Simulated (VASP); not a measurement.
# BaAgF3 in VASP: further runs

BaAgF3 is run at these levels: PBE; tasks: relaxation of cell and atoms, single point.

Everything below comes from runs of VASP 6.6.1. Logs are shortened: lines on timing, memory, paths and dates and some standing lists are left out, and cuts for length are marked.

### Step 1. The cell of the first run

The structure is hexagonal, space group P6/mmm (No. 191). The conventional cell has a = 4.487 Å, b = 4.487 Å, c = 5.997 Å, α = 90.00°, β = 90.00°, γ = 120.00°. Within 3.0 Å of Ba (site symmetry 6/mmm) lie 6 F at 2.24 Å and 2 Ag at 3.00 Å. Within 3.9 Å of Ag (site symmetry 6/mmm) lie 2 Ba at 3.00 Å and 12 F at 3.74 Å. Within 3.0 Å of F (site symmetry mmm) lie 4 F at 2.24 Å and 2 Ba at 2.24 Å.

The cell was generated, and may not be a known phase.

### Step 2. Relaxation of cell and atoms, PBE

File INCAR:

```
PREC = Accurate ; ENCUT = 600
EDIFF = 1E-7 ; ISMEAR = 0
SIGMA = 0.15 ; LREAL = False
LASPH = True ; NELM = 120
ALGO = Normal ; ISIF = 3
LWAVE = False ; LCHARG = False
GGA = PE ; IBRION = 2
NSW = 36 ; EDIFFG = -0.08
GGA_COMPAT = False ; NELMIN = 4
```

File KPOINTS:

```
Automatic mesh
0
Gamma
  3 3 2
```

File POSCAR:

```
BaAgF3
1.0
    4.4871044600      0.0000000000      0.0000000000
   -2.2435522300      3.8859464500      0.0000000000
    0.0000000000      0.0000000000      5.9970300900
Ba Ag F
1 1 3
Direct
    0.0000000000      0.0000000000      0.0000000000
    0.0000000000      0.0000000000      0.5000000000
    0.5000000000      0.0000000000      0.0000000000
    0.0000000000      0.5000000000      0.0000000000
    0.5000000000      0.5000000000      0.0000000000
```

Potentials or basis: VASP PAW PBE potentials, release 64 (Ba_sv, Ag, F).

The run is started by

```
cat potpaw_PBE.64/Ba_sv/POTCAR potpaw_PBE.64/Ag/POTCAR potpaw_PBE.64/F/POTCAR > POTCAR
mpirun -np 1 vasp_std > vasp.out
```

OUTCAR:

```text
PREC = Accurate
   ENCUT = 600
   EDIFF = 1E-7
   ISMEAR = 0
   LREAL = False
   LASPH = True
   NELM = 120
   ISIF = 3
   GGA = PE
   IBRION = 2
   NSW = 36
   EDIFFG = -0.08
   NELMIN = 4

 ion  position               nearest neighbor table
   1  0.000  0.000  0.000-   4 2.24   5 2.24   4 2.24   5 2.24   3 2.24   3 2.24   2 3.00   2 3.00

   2  0.000  0.000  0.500-   1 3.00   1 3.00
   3  0.500  0.000  0.000-   1 2.24   1 2.24
   4  0.000  0.500  0.000-   1 2.24   1 2.24
   5  0.500  0.500  0.000-   1 2.24   1 2.24

  LATTYP: Found a hexagonal cell.
 ALAT       =     4.4871044600
 C/A-ratio  =     1.3365033383

  Lattice vectors:

 A1 = (   4.4871044600,   0.0000000000,   0.0000000000)
 A2 = (  -2.2435522300,   3.8859464500,   0.0000000000)
 A3 = (   0.0000000000,   0.0000000000,   5.9970300900)

Analysis of symmetry for initial positions (statically):
=====================================================================
 Subroutine PRICEL returns:
 Original cell was already a primitive cell.

 Routine SETGRP: Setting up the symmetry group for a
 hexagonal supercell.

 Subroutine GETGRP returns: Found 24 space group operations
 (whereof 24 operations were pure point group operations)
 out of a pool of 24 trial point group operations.

The static configuration has the point symmetry D_6h.

Analysis of symmetry for dynamics (positions and initial velocities):
=====================================================================
 Subroutine PRICEL returns:
 Original cell was already a primitive cell.

 Routine SETGRP: Setting up the symmetry group for a
 hexagonal supercell.

 Subroutine GETGRP returns: Found 24 space group operations
 (whereof 24 operations were pure point group operations)
 out of a pool of 24 trial point group operations.

The dynamic configuration has the point symmetry D_6h.

 Subroutine INISYM returns: Found 24 space group operations
 (whereof 24 operations are pure point group operations),
 and found     1 'primitive' translations

----------------------------------------------------------------------------------------

                                     Primitive cell

  volume of cell :     104.5681

  direct lattice vectors                    reciprocal lattice vectors
     4.487104460  0.000000000  0.000000000     0.222860869  0.128668783  0.000000000
    -2.243552230  3.885946450  0.000000000     0.000000000  0.257337566  0.000000000
     0.000000000  0.000000000  5.997030090     0.000000000  0.000000000  0.166749205

  length of vectors
     4.487104460  4.487104458  5.997030090     0.257337566  0.257337566  0.166749205

  position of ions in fractional coordinates (direct lattice)
     0.000000000  0.000000000  0.000000000
     0.000000000  0.000000000  0.500000000
     0.500000000  0.000000000  0.000000000
     1.000000000  0.500000000  0.000000000
     0.500000000  0.500000000  0.000000000

  ion indices of the primitive-cell ions
   primitive index   ion index
                 1           1
                 2           2
                 3           3
                 4           4
                 5           5

----------------------------------------------------------------------------------------

 KPOINTS: Automatic mesh

Automatic generation of k-mesh.
 Grid dimensions read from file:
 generate k-points for:    3    3    2

 Generating k-lattice:

  Cartesian coordinates                     Fractional coordinates (reciprocal lattice)
     0.074286956  0.042889594  0.000000000     0.333333333  0.000000000  0.000000000
     0.000000000  0.085779189  0.000000000     0.000000000  0.333333333  0.000000000
     0.000000000  0.000000000  0.083374603     0.000000000  0.000000000  0.500000000

  Length of vectors
     0.085779189  0.085779189  0.083374603

  Shift w.r.t. Gamma in fractional coordinates (k-lattice)
     0.000000000  0.000000000  0.000000000

 Subroutine IBZKPT returns following result:
 ===========================================

 Found      6 irreducible k-points:

 Following reciprocal coordinates:
            Coordinates               Weight
  0.000000  0.000000  0.000000      1.000000
  0.333333 -0.000000  0.000000      6.000000
  0.333333  0.333333  0.000000      2.000000
  0.000000  0.000000  0.500000      1.000000
  0.333333 -0.000000  0.500000      6.000000
  0.333333  0.333333  0.500000      2.000000
   k-points           NKPTS =      6   k-points in BZ     NKDIM =      6   number of bands    NBANDS=     25
   number of dos      NEDOS =    301   number of ions     NIONS =      5
   total plane-waves  NPLWV =  62208
   dimension x,y,z NGX =    36 NGY =   36 NGZ =   48
   dimension x,y,z NGXF=    72 NGYF=   72 NGZF=   96
   ions per type =               1   1   3
   NGX,Y,Z   is equivalent  to a cutoff of  13.34, 13.34, 13.31 a.u.
   NGXF,Y,Z  is equivalent  to a cutoff of  26.68, 26.68, 26.61 a.u.
 SYSTEM =  unknown system
   PREC   = accura    normal or accurate (medium, high low for compatibility)
   ISTART =      0    job   : 0-new  1-cont  2-samecut
   ICHARG =      2    charge: 1-file 2-atom 10-const
   ISPIN  =      1    spin polarized calculation?
   LNONCOLLINEAR =      F non collinear calculations
   LSORBIT =      F    spin-orbit coupling
   LASPH  =      T    aspherical Exc in radial PAW
   ENCUT  =  600.0 eV  44.10 Ry    6.64 a.u.   8.96  8.96 11.98*2*pi/ulx,y,z
   NELM   =    120;   NELMIN=  4; NELMDL= -5     # of ELM steps
   EDIFF  = 0.1E-06   stopping-criterion for ELM
   LREAL  =      F    real-space projection
   EDIFFG = -.8E-01   stopping-criterion for IOM
   NSW    =     36    number of steps for IOM
   IBRION =      2    ionic relax: 0-MD 1-quasi-New 2-CG
   NFREE  =      1    steps in history (QN), initial steepest desc. (CG)
   ISIF   =      3    stress and relaxation
   ISYM   =      2    0-nonsym 1-usesym 2-fastsym
   POTIM  = 0.5000    time-step for ionic-motion
   TEBEG  =    0.0;   TEEND  =   0.0 temperature during run
   PSTRESS=    0.0 pullay stress
   NELECT =      42.0000    total number of electrons
   NUPDOWN=      -1.0000    fix difference up-down
   EMIN   =  10.00;   EMAX   =-10.00  energy-range for DOS
   EFERMI =   0.00;   METHOD = LEGACY
   ISMEAR =     0;   SIGMA  =   0.15  broadening in eV -4-tet -1-fermi 0-gaus
   EFERMI_NEDOS =   21; number of points for ismear=-14 and -15
   IALGO  =     38    algorithm
   IMIX   =      4    mixing-type and parameters
     AMIX     =   0.40;   BMIX     =  1.00
     AMIX_MAG =   1.60;   BMIX_MAG =  1.00
  volume/ion in A,a.u.               =      20.91       141.13
  Fermi-wavevector in a.u.,A,eV,Ry     =   1.207883  2.282568 19.850645  1.458981
  Thomas-Fermi vector in A             =   2.343507
   LORBIT       =      0    0 simple, 1 ext, 2 COOP (PROOUT), +10 PAW based schemes
   GGA     = PE    functional components
   LHFCALC =     F    Hartree Fock is set to
   AEXX    =    0.0000 exact exchange contribution
   IVDW    =     0    specifies the selected vdW correction
   LEPSILON=     F    determine dielectric tensor
   LRPA    =     F    only Hartree local field effects (RPA)
 conjugate gradient relaxation of ions
 non-spin polarized calculation
 Gauss-broadening in eV      SIGMA  =   0.15
  energy-cutoff  :      600.00
  volume of cell :      104.57
 maximum number of plane-waves:      3519
 NGX is ok and might be reduce to    36

--------------------------------------- Ionic step        1  -------------------------------------------

 number of electron      42.0000017 magnetization

 Free energy of the ion-electron system (eV)
  ---------------------------------------------------
  ext. energy  EPLUGINS =         0.00000000
  ---------------------------------------------------
  free energy    TOTEN  =       -14.54300381 eV

  energy without entropy =      -14.49022106  energy(sigma->0) =      -14.51661244

 E-fermi :   0.3823     XC(G=0):  -8.4236

 val. band max:        0.3417074223   @ k =   0.3333  -0.0000   0.5000
 cond. band min:       0.5998987668   @ k =   0.3333   0.3333   0.0000
 fundamental gap:      0.2581913445
 Fermi energy:         0.3822957823

 k-point     1 :       0.0000    0.0000    0.0000
  band No.  band energies     occupation
      1     -25.1347      2.00000
      2     -20.6553      2.00000
      3     -20.6553      2.00000
      4     -20.5005      2.00000
      5     -10.9787      2.00000
      6     -10.9787      2.00000
[... 17 lines left out ...]
     24       7.5512      0.00000
     25       7.5512      0.00000
[... 316 lines left out ...]
 POSITION                                       TOTAL-FORCE (eV/Angst)
 -----------------------------------------------------------------------------------
     -0.00000      0.00000     -0.00000         0.000000      0.000000      0.000000
      2.59482      4.49437      3.11675        -0.000000     -0.000000      0.000000
     -0.00000      4.49437      6.23349         0.000000      0.000000      0.000000
     -1.29741      2.24718      6.23349         0.000000      0.000000      0.000000
      1.29741      2.24718     -0.00000         0.000000     -0.000000      0.000000
 -----------------------------------------------------------------------------------
    total drift:                                0.000000      0.000000      0.000000

  FREE ENERGIE OF THE ION-ELECTRON SYSTEM (eV)
  ---------------------------------------------------
  free  energy   TOTEN  =       -17.5150402810 eV

  energy  without entropy=      -17.4350327962  energy(sigma->0) =      -17.47503654

--------------------------------------- Ionic step        6  -------------------------------------------

 number of electron      42.0000000 magnetization

 Free energy of the ion-electron system (eV)
  ---------------------------------------------------
  ext. energy  EPLUGINS =         0.00000000
  ---------------------------------------------------
  free energy    TOTEN  =       -17.55940297 eV

  energy without entropy =      -17.47916220  energy(sigma->0) =      -17.51928258

 E-fermi :  -1.8962     XC(G=0):  -6.8202

 val. band max:       -1.9415773179   @ k =   0.3333  -0.0000   0.5000
 cond. band min:      -1.8160838543   @ k =   0.0000   0.0000   0.0000
 fundamental gap:      0.1254934635
 Fermi energy:        -1.8962051905

 k-point     1 :       0.0000    0.0000    0.0000
  band No.  band energies     occupation
      1     -26.6214      2.00000
      2     -21.9941      2.00000
      3     -21.5974      2.00000
      4     -21.5974      2.00000
      5     -12.2796      2.00000
      6     -11.9180      2.00000
[... 17 lines left out ...]
     24       4.8388      0.00000
     25       4.8388      0.00000
[... 160 lines left out ...]
 POSITION                                       TOTAL-FORCE (eV/Angst)
 -----------------------------------------------------------------------------------
      5.18417      0.00000      0.00000         0.000000      0.000000      0.000000
     -0.00000     -0.00000      3.27700         0.000000     -0.000000      0.000000
      2.59208      0.00000      0.00000        -0.000000     -0.000000      0.000000
      3.88813      2.24481     -0.00000        -0.000000     -0.000000      0.000000
      1.29604      2.24481     -0.00000         0.000000      0.000000      0.000000
 -----------------------------------------------------------------------------------
    total drift:                               -0.000000      0.000000     -0.000000

  FREE ENERGIE OF THE ION-ELECTRON SYSTEM (eV)
  ---------------------------------------------------
  free  energy   TOTEN  =       -17.5594029658 eV

  energy  without entropy=      -17.4791621993  energy(sigma->0) =      -17.51928258

 reached required accuracy - stopping structural energy minimisation
```

It took 4.2 min on 1 thread of Intel Xeon (Emerald Rapids), shared host; peak memory 0.26 GiB.

Results:

| Quantity | Value |
| --- | --- |
| Free energy | -17.5594 eV |
| Relaxed volume | 30.51 Å³/atom |
| Relaxed cell | a = 5.184 Å, b = 5.184 Å, c = 6.554 Å, α = 90.00°, β = 90.00°, γ = 120.00° |
| Space group after relaxing (to 0.1 Å) | P6/mmm (No. 191) |
| Energy gained by relaxing | 603.3 meV/atom |
| Ionic steps | 6 |
| Pressure after relaxing | 0.1 GPa |
| Band gap on the k mesh | zero (bands 21 and 22 overlap by 0.13 eV) |

Stress tensor (GPa, compression positive):
```
-0.02  0.00  0.00
 0.00 -0.02  0.00
 0.00  0.00  0.37
```

The path:
```tsv
step	energy change (eV)	largest force (eV/Å)	pressure (GPa)	volume (Å³)
1	0.0000	0.0000	24.18	104.57
2	-2.6851	0.0000	-2.96	158.54
3	-2.9377	0.0000	1.04	141.37
4	-2.9402	0.0000	0.62	142.86
5	-2.9720	0.0000	0.46	145.39
6	-3.0164	0.0000	0.11	152.54
```

Final structure:
```
Ba Ag F
1.0
     5.18417    0.00000    0.00000
    -2.59208    4.48962    0.00000
     0.00000    0.00000    6.55400
Ba Ag F
1 1 3
Direct
  0.00000 0.00000 0.00000
  0.00000 0.00000 0.50000
  0.50000 0.00000 0.00000
  0.00000 0.50000 0.00000
  0.50000 0.50000 0.00000
```

Caveat: the k points lie up to 0.48 Å⁻¹ apart in the final cell; the volume moved by over 15 % at a fixed basis, so the end points are rough; semilocal functionals underestimate gaps, and a narrow one can read as zero; spin-orbit coupling is left out, which moves the levels of the heavy elements.

### Step 3. Single point, PBE

This run uses another cell than the first one, of 34.96 Å³/atom.

File INCAR:

```
PREC = Accurate
ENCUT = 600
EDIFF = 1E-6
ISMEAR = 0
SIGMA = 0.15
LREAL = False
LASPH = True
NELM = 120
ALGO = Normal
ISIF = 2
LWAVE = False
LCHARG = True
GGA = PE
LELF = True
LVHAR = True
NBANDS = 29
GGA_COMPAT = False
```

File KPOINTS:

```
Automatic mesh
0
Gamma
  4 4 2
```

File POSCAR:

```
BaAgF3
1.0
    5.1655595089      0.0000000000      0.0000000000
   -2.5827797544      4.4735057595      0.0000000000
    0.0000000000      0.0000000000      7.5642786458
Ba Ag F
1 1 3
Direct
    0.0000000000      0.0000000000      0.5000000000
    0.0000000000      0.0000000000      0.0000000000
    0.4995906060      0.0000000000      0.5000000000
    0.0000000000      0.4995906060      0.5000000000
    0.5004093940      0.5004093940      0.5000000000
```

Potentials or basis: VASP PAW PBE potentials, release 64 (Ba_sv, Ag, F).

The run is started by

```
cat potpaw_PBE.64/Ba_sv/POTCAR potpaw_PBE.64/Ag/POTCAR potpaw_PBE.64/F/POTCAR > POTCAR
mpirun -np 1 vasp_std > vasp.out
```

Run time: 79 s. Hardware: 1 thread of Intel Xeon 8481C, shared host; peak memory 0.34 GiB.

Results (log left out):

```
Free energy            : -17.6823 eV
Pressure               : 0.5 GPa
Largest force          : 0.010 eV/Å
Band gap on the k mesh : zero (bands 21 and 22 overlap by 0.08 eV)
```

Forces on the atoms (eV/Å):
```
Ba   0.000  0.000  0.000
Ag   0.000  0.000  0.000
F    0.010  0.000  0.000
F   -0.005  0.009  0.000
F   -0.005 -0.009  0.000
```

Stress tensor (GPa, compression positive):
```
0.64 0.00 0.00
0.00 0.64 0.00
0.00 0.00 0.18
```

Levels at points of the mesh, in eV from the Fermi level:
```
           k point  band 18  band 19  band 20  band 21  band 22  band 23  band 24  band 25
(0.00, 0.00, 0.00)    -1.00    -0.89    -0.65     0.11     0.11     4.29     6.41     6.41
(0.50, 0.00, 0.00)    -1.12    -1.04    -0.85    -0.07     0.12     3.18     5.01     5.54
(0.00, 0.00, 0.50)    -1.00    -0.89    -0.33     0.11     0.11     2.90     5.75     5.75
(0.50, 0.00, 0.50)    -1.12    -1.05    -0.85    -0.07     0.40     3.22     3.52     5.24
```

Caveat: the k points lie up to 0.42 Å⁻¹ apart; semilocal functionals underestimate gaps, and a narrow one can read as zero; spin-orbit coupling is left out, which moves the levels of the heavy elements.

The gap in the log of VASP goes by the Fermi energy; the results here count the filled bands.